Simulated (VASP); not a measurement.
# La2Os: single point with PBE

Crystal: La2Os.

```
CELL_PARAMETERS angstrom
4.25610 0.00000 0.00000
-2.12805 3.68589 0.00000
0.00000 0.00000 6.51500
ATOMIC_POSITIONS crystal
La 0.33333 0.66667 0.22409
La 0.66667 0.33333 0.77591
Os 0.00000 0.00000 0.00000
```

The cell was generated, and may not be a known phase.

```json
{
  "Program": "VASP 6.6.1",
  "Task": "single point",
  "Functional": "PBE",
  "Potentials or basis": "VASP PAW PBE potentials, release 64 (La, Os)",
  "Cutoff": "520 eV",
  "k mesh": "6 × 6 × 4",
  "Occupations": "gaussian, width 0.1 eV",
  "Spin": "collinear spin",
  "Starting moments": "[0.0, 0.0, 1.0] μB",
  "Dipole correction": "no",
  "Further INCAR settings": "ALGO = Normal; EDIFF = 1e-07; NBANDS = 26"
}
```

```json
{"Pressure": "0.2 GPa", "Largest force": "0.010 eV/Å", "Band gap on the k mesh": "zero (filled and empty bands overlap)", "Net moment": "0.00 μB per cell", "Valence electrons inside the program's atomic spheres": "La 8.70; Os 7.36"}
```

Forces on the atoms (eV/Å):
```
La   0.000  0.000  0.010
La   0.000  0.000 -0.010
Os   0.000  0.000  0.000
```

Stress tensor (GPa, compression positive):
```
0.28 0.00 0.00
0.00 0.28 0.00
0.00 0.00 0.13
```

Levels at points of the mesh, in eV from the Fermi level:
Spin up:
| k point | band 11 | band 12 | band 13 | band 14 | band 15 | band 16 | band 17 | band 18 | band 19 | band 20 |
| --- | --- | --- | --- | --- | --- | --- | --- | --- | --- | --- |
| (0.00, 0.00, 0.00) | -2.14 | -1.76 | -1.76 | -1.72 | -1.35 | 0.75 | 1.08 | 1.08 | 2.26 | 2.38 |
| (0.50, 0.00, 0.00) | -1.42 | -1.31 | -1.00 | -0.94 | -0.85 | 0.86 | 0.93 | 1.35 | 1.71 | 1.96 |
| (0.00, 0.00, 0.50) | -2.18 | -1.91 | -1.71 | -1.64 | -1.64 | 0.32 | 0.97 | 0.97 | 1.84 | 2.29 |
| (0.50, 0.00, 0.50) | -1.50 | -1.10 | -1.08 | -0.94 | -0.85 | 0.43 | 1.21 | 1.48 | 1.49 | 2.34 |
Spin down:
```csv
k point,band 11,band 12,band 13,band 14,band 15,band 16,band 17,band 18,band 19,band 20
"(0.00, 0.00, 0.00)",-2.14,-1.76,-1.76,-1.72,-1.35,0.75,1.08,1.08,2.26,2.38
"(0.50, 0.00, 0.00)",-1.42,-1.31,-1.00,-0.94,-0.85,0.86,0.93,1.35,1.71,1.96
"(0.00, 0.00, 0.50)",-2.18,-1.91,-1.71,-1.64,-1.64,0.32,0.97,0.97,1.84,2.29
"(0.50, 0.00, 0.50)",-1.50,-1.10,-1.08,-0.94,-0.85,0.43,1.21,1.48,1.49,2.34
```

Wall time 4.3 min on 1 thread of Intel(R) Xeon(R) Platinum 8375C CPU @ 2.90GHz (Ice Lake) (shared host), peak memory 0.32 GiB.

Caveat: spin-orbit coupling is left out, which moves the levels of the heavy elements.
